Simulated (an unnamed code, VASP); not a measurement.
**Si2Mo3: VASP beside the unnamed code**

File INCAR:

```
PREC = Accurate
ENCUT = 400
EDIFF = 1E-6
ISMEAR = 1
SIGMA = 0.1
LREAL = False
LASPH = True
NELM = 120
ALGO = Normal
ISIF = 2
LWAVE = False
LCHARG = False
LDIPOL = True
IDIPOL = 3
DIPOL = 0.5 0.5 0.478
GGA = PE
IVDW = 12
NBANDS = 61
GGA_COMPAT = False
NELMDL = -8
```

File KPOINTS:

```
Automatic mesh
0
Gamma
  10 10 1
```

Contents of POSCAR:

```
Si2Mo3
1.0
    3.2165956303      0.0000000000      0.0000000000
    0.0000000000      3.2165956303      0.0000000000
    0.0000000000      0.0000000000     25.7702485309
Si Mo
4 6
Direct
    0.0000000000      0.0000000000      0.2328266254
    0.0000000000      1.0000000000      0.3304395169
    0.5000000000      0.5000000000      0.3798462889
    0.5000000000      0.5000000000      0.4791359390
    0.5000000000      0.5000000000      0.2801702363
    0.0000000000      0.0000000000      0.4301720250
    0.5000000000      0.5000000000      0.5767782360
    0.0000000000      0.0000000000      0.6293061443
    0.5000000000      0.5000000000      0.6961382074
    0.0000000000      0.0000000000      0.7460183372
```

Input for the unnamed code:

```yaml
crystal:
  lattice:
    - [3.2165956303, 0.0, 0.0]
    - [0.0, 3.2165956303, 0.0]
    - [0.0, 0.0, 25.7702485309]
  atoms:
    - { symbol: Si, position: [0.0, 0.0, 0.2328266254] }
    - { symbol: Mo, position: [0.5, 0.5, 0.2801702363] }
    - { symbol: Si, position: [0.0, 1.0, 0.3304395169] }
    - { symbol: Si, position: [0.5, 0.5, 0.3798462889] }
    - { symbol: Mo, position: [0.0, 0.0, 0.430172025] }
    - { symbol: Si, position: [0.5, 0.5, 0.479135939] }
    - { symbol: Mo, position: [0.5, 0.5, 0.576778236] }
    - { symbol: Mo, position: [0.0, 0.0, 0.6293061443] }
    - { symbol: Mo, position: [0.5, 0.5, 0.6961382074] }
    - { symbol: Mo, position: [0.0, 0.0, 0.7460183372] }
basis:
  ecutwfc: 420
kpoints:
  mp_grid: { grid: [10, 10, 1] }
hamiltonian:
  xc: pbe
  dispersion: d3bj
  pseudopotentials: { kind: paw, paw: { folder: soft_1 } }
scf:
  occupations: { method: methfessel_paxton, width: 0.1 }
  n_extra_bands: 9
  max_iter: 160
output:
  forces: true
  eigenvalues: true
  write_density: true
  write_potential: true
  elf: true
  volumetric_format: npy
efield:
  axis: 3
  dipole_correction: true
```

Alike in both runs: task single point; functional PBE; dispersion D3(BJ); k mesh 10 × 10 × 1; occupations methfessel-paxton of order 1, width 0.1 eV; no spin polarisation.

|  | VASP | unnamed code |
| --- | --- | --- |
| version | VASP 6.6.1 | unnamed code |
| potentials or method | VASP PAW PBE potentials, release 64 (Si, Mo_sv) | scalar-relativistic, plane waves, PAW |
| plane-wave cutoff (eV) | 400 | 420 |
| valence electrons in the cell | 100 | 100 |

VASP gave:

```
gap on the k mesh at the Fermi level (eV) : none
rms of the force components (eV/Å)        : 0.054
```

Question: Estimate the unnamed code's values.

Answer: gap on the k mesh at the Fermi level (eV): none; rms of the force components (eV/Å): 0.057.

A gap of «none» marks a metal or a gap that the smearing closes. The unnamed code's warnings: vacuum below fermi, vacuum density over bound, xc potential rough in thin density.

Cost of the runs:

|  | VASP | unnamed code |
| --- | --- | --- |
| wall time | not given | 36 s |
| run on | 1 core | 2 threads |
| processor | Intel Xeon 8259CL | Intel Xeon Platinum 8488C (Sapphire Rapids) |
| launch command | `mpirun -np 1 vasp_std > vasp.out` | `dft run input.yaml --threads 2 --pin off --max-ram 5120MiB --backend cpu --events-out ev --progress --plain --runs-dir out` |

Each time is that of a single run on a shared host, so it is rough. A time includes anything else that the run computed. The unnamed code was a development build.
